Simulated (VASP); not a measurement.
Here is a VASP 6.6.1 calculation.

POSCAR

```
Ga
1.0
    2.6558050000      0.0000000000      0.0000000000
    0.8856510000      2.5037830000      0.0000000000
    0.8856510000      0.6261510000      2.4242240000
Ga
1
Direct
    0.0000000000      0.0000000000      0.0000000000
```

Contents of INCAR.step1:

```
PREC     = Accurate       # precision mode
ENCUT    = 550            # plane-wave cutoff, eV
ISMEAR   = 0              # smearing method
SIGMA    = 0.0308         # smearing width, eV
LREAL    = F              # projectors in reciprocal space
LASPH    = T              # aspherical terms in the spheres
NELM     = 120            # most SCF steps
NBANDS   = 12             # bands
GGA      = PE             # functional
ALGO     = Normal         # electronic algorithm
EDIFF    = 1E-5           # SCF threshold, eV
LWAVE    = T              # write WAVECAR
LCHARG   = F              # write CHGCAR
GGA_COMPAT= F
```

INCAR.step2

```
PREC     = Accurate       # precision mode
ENCUT    = 550            # plane-wave cutoff, eV
EDIFF    = 1E-6           # SCF threshold, eV
ISMEAR   = 0              # smearing method
SIGMA    = 0.0308         # smearing width, eV
LREAL    = F              # projectors in reciprocal space
LASPH    = T              # aspherical terms in the spheres
NELM     = 120            # most SCF steps
ALGO     = Normal         # electronic algorithm
ISIF     = 2              # what is computed and relaxed
LWAVE    = F              # write WAVECAR
LCHARG   = T              # write CHGCAR
METAGGA  = R2SCAN         # meta-GGA
LMIXTAU  = T            
LELF     = T              # ELF
LVHAR    = T            
NBANDS   = 12             # bands
ISTART   = 1            
GGA_COMPAT= F
```

The input KPOINTS:

```
Automatic mesh
0
Gamma
  10 10 10
```

Potentials or basis: VASP PAW PBE potentials, release 64 (Ga_d).

Launch:

```sh
$ cat potpaw_PBE.64/Ga_d/POTCAR > POTCAR
$ cp INCAR.step1 INCAR
$ mpirun -np 1 vasp_std > vasp.out
$ cp INCAR.step2 INCAR
$ mpirun -np 1 vasp_std > vasp.out
```

**Question.** What does it give for the band gap on the k mesh?

**Answer.** Zero (an odd number of electrons rules out a gap without spin polarisation).

**Question.** Estimate the pressure.

**Answer.** 9.0 GPa.

Stress tensor (GPa, compression positive):
```
 8.38 -1.03 -0.80
-1.03  9.11 -0.57
-0.80 -0.57  9.40
```

Caveat: the cell stands under pressure; the PAW data sets were made with another functional, which shifts forces and pressure a little.

Time and hardware: the r2SCAN single point behind this took 40 s on one MPI rank of Intel Xeon 8481C. The host was shared, so the time is rough.
